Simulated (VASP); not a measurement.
# Sn in VASP: further runs

Runs on Sn. Level: PBEsol. Tasks: single point.

Program: VASP 6.6.1. These are calculated values, not measurements. Logs are shortened: lines on timing, memory, paths and dates and some standing lists are left out, and cuts for length are marked.

### Step 1. The cell of the first run

It takes space group Fd-3m (No. 227, cubic). Conventional cell: a = 6.540 Å, b = 6.540 Å, c = 6.540 Å, α = 90.00°, β = 90.00°, γ = 90.00°. Sn (site symmetry -43m) has 4 Sn at 2.83 Å within 3.7 Å.

This isn't the form of Sn at room conditions, which is tetragonal (white tin).

### Step 2. Single point, PBEsol

The input, INCAR:

```
SYSTEM = Sn
  PREC = Accurate
  ENCUT = 400
  EDIFF = 1E-6
  ISMEAR = -1
  SIGMA = 0.05
  LREAL = .FALSE.
  LASPH = .TRUE.
  NELM = 120
  ALGO = Normal
  ISIF = 2
  LWAVE = .FALSE.
  LCHARG = .TRUE.
  GGA = PS
  LELF = .TRUE.
  LVHAR = .TRUE.
  NBANDS = 36
  GGA_COMPAT = .FALSE.
```

The input, KPOINTS:

```
regular mesh
0
G
  6 4 6
  0 0 0
```

The input, POSCAR:

```
Sn
1.0
    3.2697510000     -3.2697510000      0.0000000000
    0.0000000000      0.0000000000      6.5395030000
   -3.2697510000     -3.2697510000      0.0000000000
Sn
4
Direct
    0.0000000000      0.0000000000      0.0000000000
    0.0000000000      0.2500000000      0.5000000000
    0.5000000000      0.5000000000      0.5000000000
    0.5000000000      0.7500000000      0.0000000000
```

Potentials or basis: VASP PAW PBE potentials, release 64 (Sn_d).

Started as:

```bash
$ cat potpaw_PBE.64/Sn_d/POTCAR > POTCAR
$ mpirun -np 1 vasp_std > vasp.out
```

OUTCAR:

```text
SYSTEM = Sn
   PREC = Accurate
   ENCUT = 400
   EDIFF = 1E-6
   ISMEAR = -1
   LREAL = .FALSE.
   LASPH = .TRUE.
   NELM = 120
   ISIF = 2
   GGA = PS

 ion  position               nearest neighbor table
   1  0.000  0.000  0.000-   2 2.83   4 2.83   2 2.83   4 2.83
   2  0.000  0.250  0.500-   1 2.83   3 2.83   1 2.83   3 2.83
   3  0.500  0.500  0.500-   2 2.83   4 2.83   4 2.83   2 2.83
   4  0.500  0.750  0.000-   1 2.83   3 2.83   3 2.83   1 2.83

  LATTYP: Found a simple tetragonal cell.
 ALAT       =     4.6241262098
 C/A-ratio  =     1.4142137786

  Lattice vectors:

 A1 = (  -3.2697510000,   3.2697510000,   0.0000000000)
 A2 = (  -3.2697510000,  -3.2697510000,   0.0000000000)
 A3 = (   0.0000000000,   0.0000000000,   6.5395030000)

Analysis of symmetry for initial positions (statically):
=====================================================================
 Subroutine PRICEL returns following result:

  LATTYP: Found a face centered cubic cell.
 ALAT       =     6.5395025000

  Lattice vectors:

 A1 = (  -3.2697510000,   0.0000000000,   3.2697515000)
 A2 = (  -3.2697510000,  -3.2697510000,   0.0000000000)
 A3 = (   0.0000000000,  -3.2697510000,   3.2697515000)

   2 primitive cells build up your supercell.

 Routine SETGRP: Setting up the symmetry group for a
 simple tetragonal supercell.

 Subroutine GETGRP returns: Found 16 space group operations
 (whereof  8 operations were pure point group operations)
 out of a pool of 16 trial point group operations.

The static configuration has the point symmetry D_2d.
 The point group associated with its full space group is D_4h.

Analysis of symmetry for dynamics (positions and initial velocities):
=====================================================================
 Subroutine PRICEL returns following result:

  LATTYP: Found a face centered cubic cell.
 ALAT       =     6.5395025000

  Lattice vectors:

 A1 = (  -3.2697510000,   0.0000000000,   3.2697515000)
 A2 = (  -3.2697510000,  -3.2697510000,   0.0000000000)
 A3 = (   0.0000000000,  -3.2697510000,   3.2697515000)

   2 primitive cells build up your supercell.

 Routine SETGRP: Setting up the symmetry group for a
 simple tetragonal supercell.

 Subroutine GETGRP returns: Found 16 space group operations
 (whereof  8 operations were pure point group operations)
 out of a pool of 16 trial point group operations.

The dynamic configuration has the point symmetry D_2d.
 The point group associated with its full space group is D_4h.

 Subroutine INISYM returns: Found 16 space group operations
 (whereof  8 operations are pure point group operations),
 and found     2 'primitive' translations

----------------------------------------------------------------------------------------

                                     Primitive cell

  volume of cell :      69.9156

  direct lattice vectors                    reciprocal lattice vectors
    -3.269751000  0.000000000  3.269751500    -0.152916843  0.152916843  0.152916820
    -3.269751000 -3.269751000  0.000000000    -0.152916843 -0.152916843 -0.152916820
     0.000000000 -3.269751000  3.269751500     0.152916843 -0.152916843  0.152916820

  length of vectors
     4.624126563  4.624126210  4.624126563     0.264859728  0.264859728  0.264859728

  position of ions in fractional coordinates (direct lattice)
     0.000000000  0.000000000  0.000000000
     0.250000000  0.250000000  0.250000000

  ion indices of the primitive-cell ions
   primitive index   ion index
                 1           1
                 2           2

----------------------------------------------------------------------------------------

 KPOINTS: regular mesh

Automatic generation of k-mesh.
 Grid dimensions read from file:
 generate k-points for:    6    4    6

 Generating k-lattice:

  Cartesian coordinates                     Fractional coordinates (reciprocal lattice)
     0.025486140 -0.025486140  0.000000000     0.166666667  0.000000000  0.000000000
     0.000000000  0.000000000  0.038229205     0.000000000  0.250000000  0.000000000
    -0.025486140 -0.025486140  0.000000000     0.000000000  0.000000000  0.166666667

  Length of vectors
     0.036042846  0.038229205  0.036042846

  Shift w.r.t. Gamma in fractional coordinates (k-lattice)
     0.000000000  0.000000000  0.000000000

 Subroutine IBZKPT returns following result:
 ===========================================

 Found     30 irreducible k-points:

 Following reciprocal coordinates:
            Coordinates               Weight
  0.000000  0.000000  0.000000      1.000000
  0.166667  0.000000  0.000000      4.000000
  0.333333  0.000000  0.000000      4.000000
  0.500000  0.000000  0.000000      2.000000
  0.000000  0.250000  0.000000      2.000000
  0.166667  0.250000  0.000000      8.000000
[... 16 lines left out ...]
  0.500000  0.000000  0.333333      4.000000
  0.333333  0.250000  0.333333      8.000000
 [... further k-points ...]
   k-points           NKPTS =     30   k-points in BZ     NKDIM =     30   number of bands    NBANDS=     36
   number of dos      NEDOS =    301   number of ions     NIONS =      4
   total plane-waves  NPLWV =  43200
   dimension x,y,z NGX =    30 NGY =   48 NGZ =   30
   dimension x,y,z NGXF=    60 NGYF=   96 NGZF=   60
   ions per type =               4
   NGX,Y,Z   is equivalent  to a cutoff of  10.79, 12.20, 10.79 a.u.
   NGXF,Y,Z  is equivalent  to a cutoff of  21.57, 24.40, 21.57 a.u.
 SYSTEM =  Sn
   PREC   = accura    normal or accurate (medium, high low for compatibility)
   ISTART =      0    job   : 0-new  1-cont  2-samecut
   ICHARG =      2    charge: 1-file 2-atom 10-const
   ISPIN  =      1    spin polarized calculation?
   LNONCOLLINEAR =      F non collinear calculations
   LSORBIT =      F    spin-orbit coupling
   LASPH  =      T    aspherical Exc in radial PAW
   ENCUT  =  400.0 eV  29.40 Ry    5.42 a.u.   7.54 10.66  7.54*2*pi/ulx,y,z
   NELM   =    120;   NELMIN=  2; NELMDL= -5     # of ELM steps
   EDIFF  = 0.1E-05   stopping-criterion for ELM
   LREAL  =      F    real-space projection
   EDIFFG = 0.1E-04   stopping-criterion for IOM
   NSW    =      0    number of steps for IOM
   IBRION =     -1    ionic relax: 0-MD 1-quasi-New 2-CG
   NFREE  =      0    steps in history (QN), initial steepest desc. (CG)
   ISIF   =      2    stress and relaxation
   ISYM   =      2    0-nonsym 1-usesym 2-fastsym
   POTIM  = 0.5000    time-step for ionic-motion
   TEBEG  =    0.0;   TEEND  =   0.0 temperature during run
   PSTRESS=    0.0 pullay stress
   NELECT =      56.0000    total number of electrons
   NUPDOWN=      -1.0000    fix difference up-down
   EMIN   =  10.00;   EMAX   =-10.00  energy-range for DOS
   EFERMI =   0.00;   METHOD = LEGACY
   ISMEAR =    -1;   SIGMA  =   0.05  broadening in eV -4-tet -1-fermi 0-gaus
   EFERMI_NEDOS =   21; number of points for ismear=-14 and -15
   IALGO  =     38    algorithm
   IMIX   =      4    mixing-type and parameters
     AMIX     =   0.40;   BMIX     =  1.00
     AMIX_MAG =   1.60;   BMIX_MAG =  1.00
  volume/ion in A,a.u.               =      34.96       235.91
  Fermi-wavevector in a.u.,A,eV,Ry     =   1.206710  2.280351 19.812101  1.456148
  Thomas-Fermi vector in A             =   2.342369
   LORBIT       =      0    0 simple, 1 ext, 2 COOP (PROOUT), +10 PAW based schemes
   GGA     = PS    functional components
   LHFCALC =     F    Hartree Fock is set to
   AEXX    =    0.0000 exact exchange contribution
   IVDW    =     0    specifies the selected vdW correction
   LEPSILON=     F    determine dielectric tensor
   LRPA    =     F    only Hartree local field effects (RPA)
 non-spin polarized calculation
  energy-cutoff  :      400.00
  volume of cell :      139.83
 maximum number of plane-waves:      2571
   NGX = 15   NGY = 21   NGZ = 15

 number of electron      56.0000076 magnetization

 Free energy of the ion-electron system (eV)
  ---------------------------------------------------
  ext. energy  EPLUGINS =         0.00000000
  ---------------------------------------------------
  free energy    TOTEN  =       -16.91496827 eV

  energy without entropy =      -16.91113970  energy(sigma->0) =      -16.91305399

 E-fermi :   5.2156     XC(G=0):  -8.9661

 val. band max:        5.1905487333   @ k =   0.1667   0.0000   0.0000
 cond. band min:       5.3336498400   @ k =   0.0000   0.0000   0.0000
 fundamental gap:      0.1431011067
 Fermi energy:         5.2155809843

 k-point     1 :       0.0000    0.0000    0.0000
  band No.  band energies     occupation
      1     -16.3552      2.00000
      2     -16.3552      2.00000
      3     -16.3064      2.00000
      4     -16.3064      2.00000
      5     -16.3043      2.00000
      6     -16.2499      2.00000
[... 28 lines left out ...]
     35      10.0889      0.00000
     36      12.8120      0.00000

 k-point     2 :       0.1667    0.0000    0.0000
  band No.  band energies     occupation
      1     -16.3689      2.00000
      2     -16.3554      2.00000
      3     -16.3204      2.00000
      4     -16.3122      2.00000
      5     -16.3037      2.00000
      6     -16.2368      2.00000
[... 28 lines left out ...]
     35      10.9753      0.00000
     36      11.6149      0.00000

 k-point     3 :       0.3333    0.0000    0.0000
  band No.  band energies     occupation
      1     -16.3763      2.00000
      2     -16.3550      2.00000
      3     -16.3393      2.00000
      4     -16.3343      2.00000
      5     -16.2826      2.00000
      6     -16.2250      2.00000
[... 28 lines left out ...]
     35      10.2224      0.00000
     36      10.4352      0.00000
[... 742 lines left out ...]
 k-point    23 :       0.5000    0.0000    0.3333
  band No.  band energies     occupation
      1     -16.3562      2.00000
      2     -16.3562      2.00000
      3     -16.3562      2.00000
      4     -16.3562      2.00000
      5     -16.2501      2.00000
      6     -16.2501      2.00000
[... 28 lines left out ...]
     35      12.1134      0.00000
     36      12.1134      0.00000

 k-point    24 :       0.3333    0.2500    0.3333
  band No.  band energies     occupation
      1     -16.3764      2.00000
      2     -16.3555      2.00000
      3     -16.3541      2.00000
      4     -16.3517      2.00000
      5     -16.2635      2.00000
      6     -16.2221      2.00000
[... 28 lines left out ...]
     35      10.5690      0.00000
     36      11.0218      0.00000

 [... further k-points ...]

------------------------ aborting loop because EDIFF is reached ----------------------------------------

  FORCE on cell =-STRESS in cart. coord.  units (eV):
  Direction    XX          YY          ZZ          XY          YZ          ZX
  --------------------------------------------------------------------------------------
  -------------------------------------------------------------------------------------
  Total        0.0857272      0.0857272     -0.0959854      0.0000000      0.0000000      0.0000000
  in kB        0.9822567      0.9822567     -1.0997945      0.0000000      0.0000000      0.0000000
  external PRESSURE =       0.2882396 kB  Pullay stress =       0.0000000 kB

 VOLUME and BASIS-vectors are now :
 -----------------------------------------------------------------------------
  energy-cutoff  :      400.00
  volume of cell :      139.83
      direct lattice vectors                 reciprocal lattice vectors
     3.269751000 -3.269751000  0.000000000     0.152916843 -0.152916843  0.000000000
     0.000000000  0.000000000  6.539503000     0.000000000  0.000000000  0.152916820
    -3.269751000 -3.269751000  0.000000000    -0.152916843 -0.152916843  0.000000000

 POSITION                                       TOTAL-FORCE (eV/Angst)
 -----------------------------------------------------------------------------------
      0.00000      0.00000      0.00000        -0.000000      0.000000     -0.000000
     -1.63488     -1.63488      1.63488         0.000000     -0.000000      0.000000
      0.00000     -3.26975      3.26975        -0.000000      0.000000     -0.000000
      1.63488     -1.63488      4.90463         0.000000     -0.000000      0.000000
 -----------------------------------------------------------------------------------
    total drift:                               -0.000000     -0.000000      0.000000

  FREE ENERGIE OF THE ION-ELECTRON SYSTEM (eV)
  ---------------------------------------------------
  free  energy   TOTEN  =       -16.9149682725 eV

  energy  without entropy=      -16.9111396980  energy(sigma->0) =      -16.91305399
```

Wall time 88 s (1 thread of Intel Xeon 8481C, shared host); peak memory 0.23 GiB.

What came out:

```
Free energy            : -16.9150 eV
Pressure               : 0.0 GPa
Band gap on the k mesh : zero (bands 28 and 29 overlap by 0.19 eV)
```

Levels at points of the mesh, in eV from the Fermi level:
| k point | band 25 | band 26 | band 27 | band 28 | band 29 | band 30 | band 31 | band 32 |
| --- | --- | --- | --- | --- | --- | --- | --- | --- |
| (0.00, 0.00, 0.00) | -2.36 | -0.82 | 0.12 | 0.12 | 0.12 | 0.82 | 0.82 | 2.18 |
| (0.50, 0.00, 0.00) | -2.91 | -2.91 | -1.12 | -1.12 | 1.51 | 1.51 | 3.94 | 3.94 |
| (0.00, 0.50, 0.00) | -1.52 | -1.52 | -1.52 | -1.52 | 0.98 | 0.98 | 2.12 | 2.12 |
| (0.50, 0.50, 0.00) | -1.05 | -1.05 | -1.05 | -1.05 | -0.07 | -0.07 | 3.24 | 3.24 |
| (0.50, 0.00, 0.50) | -2.36 | -2.36 | -2.36 | -2.36 | 0.82 | 0.82 | 0.82 | 0.82 |
| (0.50, 0.50, 0.50) | -2.93 | -2.93 | -2.93 | -2.93 | 3.36 | 3.36 | 3.36 | 3.36 |

Caveat: the PAW data sets were made with another functional, which shifts forces and pressure a little; spin-orbit coupling is left out, which moves the levels of the heavy elements.

### Step 3. Single point, PBEsol

This run uses another cell than the first one, of 35.10 Å³/atom.

The input, INCAR:

```
PREC = Accurate
ENCUT = 400
EDIFF = 1E-6
ISMEAR = -1
SIGMA = 0.05
LREAL = F
LASPH = T
NELM = 120
ALGO = Normal
ISIF = 2
LWAVE = F
LCHARG = F
GGA = PS
NBANDS = 36
GGA_COMPAT = F
```

The input, KPOINTS:

```
Automatic mesh
0
Gamma
  6 4 6
```

The input, POSCAR:

```
Sn
1.0
    3.2697510000     -3.2697510000      0.0000000000
    0.0000000000      0.0000000000      6.5395030000
   -3.2829216887     -3.2829216887      0.0000000000
Sn
4
Direct
    0.0000000000      0.0006750000      0.0000000000
    0.0000000000      0.2493250000      0.5000000000
    0.5000000000      0.5006750000      0.5000000000
    0.5000000000      0.7493250000      0.0000000000
```

Potentials or basis: VASP PAW PBE potentials, release 64 (Sn_d).

Started as:

```bash
$ cat potpaw_PBE.64/Sn_d/POTCAR > POTCAR
$ mpirun -np 1 vasp_std > vasp.out
```

Wall time 2.1 min (1 thread of Intel Xeon 8481C, shared host); peak memory 0.26 GiB.

Results (log left out):

```yaml
Free_energy: -16.9149 eV
Pressure: -0.1 GPa
Largest_force: 0.021 eV/Å
Band_gap_on_the_k_mesh: zero (bands 28 and 29 overlap by 0.23 eV)
```

Forces on the atoms (eV/Å):
```
Sn   0.000  0.000 -0.021
Sn   0.000  0.000  0.021
Sn   0.000  0.000 -0.021
Sn   0.000  0.000  0.021
```

Stress tensor (GPa, compression positive):
```
-0.09 -0.02  0.00
-0.02 -0.09  0.00
 0.00  0.00 -0.24
```

Levels at points of the mesh, in eV from the Fermi level:
```
           k point  band 25  band 26  band 27  band 28  band 29  band 30  band 31  band 32
(0.00, 0.00, 0.00)    -2.33    -0.84     0.09     0.13     0.15     0.78     0.85     2.18
(0.50, 0.00, 0.00)    -2.88    -2.88    -1.14    -1.14     1.47     1.47     3.94     3.94
(0.00, 0.50, 0.00)    -1.54    -1.54    -1.49    -1.49     0.98     0.98     2.11     2.11
(0.50, 0.50, 0.00)    -1.07    -1.07    -1.03    -1.03    -0.10    -0.10     3.22     3.22
(0.00, 0.00, 0.50)    -2.89    -2.89    -1.09    -1.09     1.53     1.53     3.93     3.93
(0.50, 0.00, 0.50)    -2.34    -2.34    -2.34    -2.34     0.83     0.83     0.83     0.83
(0.00, 0.50, 0.50)    -1.04    -1.04    -1.03    -1.03    -0.06    -0.06     3.23     3.23
(0.50, 0.50, 0.50)    -2.91    -2.91    -2.91    -2.91     3.36     3.36     3.36     3.36
```

Caveat: the PAW data sets were made with another functional, which shifts forces and pressure a little; spin-orbit coupling is left out, which moves the levels of the heavy elements.

The gap in the log of VASP goes by the Fermi energy; the results here count the filled bands.